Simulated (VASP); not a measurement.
Wanted: the native input for a VASP 6.6.1 run.

```
Task                   : single point
Functional             : PBE
Dispersion             : D3(BJ)
Potentials or basis    : VASP PAW PBE potentials, release 64 (In_d, Se)
Cutoff                 : 520 eV
k mesh                 : 10 × 10 × 8
Occupations            : gaussian, width 0.02 eV
Spin                   : no spin polarisation
Dipole correction      : no
Further INCAR settings : ALGO = Normal; EDIFF = 1e-06; NBANDS = 27
```

The structure of InSe lies in POSCAR:

```
InSe
1.0
    5.9466145802     -2.0692638755      0.0175619335
    5.9466145802      2.0692638755      0.0175619335
   -1.6081145280      0.0000000000      4.1991660302
In Se
2 2
Direct
    0.8848553007      0.8848553007      0.0193392541
    0.1151446993      0.1151446993      0.9806607459
    0.6529406057      0.6529406057      0.6335435974
    0.3470593943      0.3470593943      0.3664564026
```

The input as run:

INCAR

```
SYSTEM = InSe
  ALGO = Normal
  EDIFF = 1E-6
  ENCUT = 520
  GGA = PE
  ISIF = 2
  ISMEAR = 0
  IVDW = 12
  LASPH = .TRUE.
  LCHARG = .FALSE.
  LREAL = .FALSE.
  LWAVE = .FALSE.
  NBANDS = 27
  NELM = 80
  PREC = Accurate
  SIGMA = 0.02
```

KPOINTS

```
k-points
0
G
  10 10 8
  0 0 0
```

Potentials or basis: VASP PAW PBE potentials, release 64 (In_d, Se).

The run is started by

```sh
$ cat potpaw_PBE.64/In_d/POTCAR potpaw_PBE.64/Se/POTCAR > POTCAR
$ mpirun -np 1 vasp_std > vasp.out
```

It gave:

```
Pressure                   : 0.1 GPa
Largest force              : 0.013 eV/Å
Band gap on the k mesh     : 0.56 eV (least direct gap 1.00 eV)
Dispersion energy per atom : -0.344 eV
```

Caveat: spin-orbit coupling is left out, which moves the levels of the heavy elements.

It took 5.9 min on 1 thread of Intel(R) Xeon(R) 6975P-C (Granite Rapids), on a shared host, peak memory 0.68 GiB.
